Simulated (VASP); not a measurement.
Wanted: the native input for a VASP 6.6.1 run.

```yaml
Task: single point
Functional: PBE
Potentials_or_basis: VASP PAW PBE potentials, release 64 (In_d, P)
Cutoff: 400 eV
k_mesh: 7 × 7 × 7
Occupations: gaussian, width 0.01 eV
Spin: no spin polarisation
Dipole_correction: no
k_mesh_for_the_DOS: 11 × 11 × 11
Occupations_for_the_DOS: tetrahedron
Further_INCAR_settings: ALGO = Normal; EDIFF = 1e-06
```

The system is InP.

```xyz
2
Lattice="0.0000 2.9520 2.9520 2.9520 0.0000 2.9520 2.9520 2.9520 0.0000" Properties=species:S:1:pos:R:3 pbc="T T T"
In    0.0000    0.0000    0.0000
P     1.4760    1.4760    1.4760
```

These files were run (other wordings do the same):

POSCAR

```
InP
1.0
    0.0000000000      2.9519760000      2.9519760000
    2.9519760000      0.0000000000      2.9519760000
    2.9519760000      2.9519760000      0.0000000000
In P
1 1
Direct
    0.0000000000      0.0000000000      0.0000000000
    0.2500000000      0.2500000000      0.2500000000
```

INCAR.step1

```
SYSTEM = InP
ALGO = Normal
EDIFF = 1E-6
ENCUT = 400
GGA = PE
GGA_COMPAT = .FALSE.
ISIF = 2
ISMEAR = 0
LASPH = .TRUE.
LCHARG = .TRUE.
LORBIT = 11
LREAL = .FALSE.
LWAVE = .FALSE.
NBANDS = 16
NEDOS = 2001
NELM = 120
PREC = Accurate
SIGMA = 0.01
```

KPOINTS.step1

```
k-points
0
G
  7 7 7
  0 0 0
```

INCAR.step2

```
SYSTEM = InP
ALGO = Normal
EDIFF = 1E-6
ENCUT = 400
GGA = PE
GGA_COMPAT = .FALSE.
ICHARG = 11
ISIF = 2
ISMEAR = -5
LASPH = .TRUE.
LCHARG = .FALSE.
LORBIT = 11
LREAL = .FALSE.
LWAVE = .FALSE.
NEDOS = 1001
NELM = 120
PREC = Accurate
SIGMA = 0.01
```

KPOINTS.step2

```
k-points
0
G
  11 11 11
  0 0 0
```

Potentials or basis: VASP PAW PBE potentials, release 64 (In_d, P).

The run is started by

```bash
$ cat potpaw_PBE.64/In_d/POTCAR potpaw_PBE.64/P/POTCAR > POTCAR
$ cp INCAR.step1 INCAR
$ cp KPOINTS.step1 KPOINTS
$ mpirun -np 1 vasp_std > vasp.out
$ cp INCAR.step2 INCAR
$ cp KPOINTS.step2 KPOINTS
$ mpirun -np 1 vasp_std > vasp.out
```

It gave:

- Valence electrons inside the program's atomic spheres: In 11.47; P 2.52

Run time: 30 s on 1 thread of Intel Xeon 8481C, with other jobs on the host, peak memory 0.16 GiB.
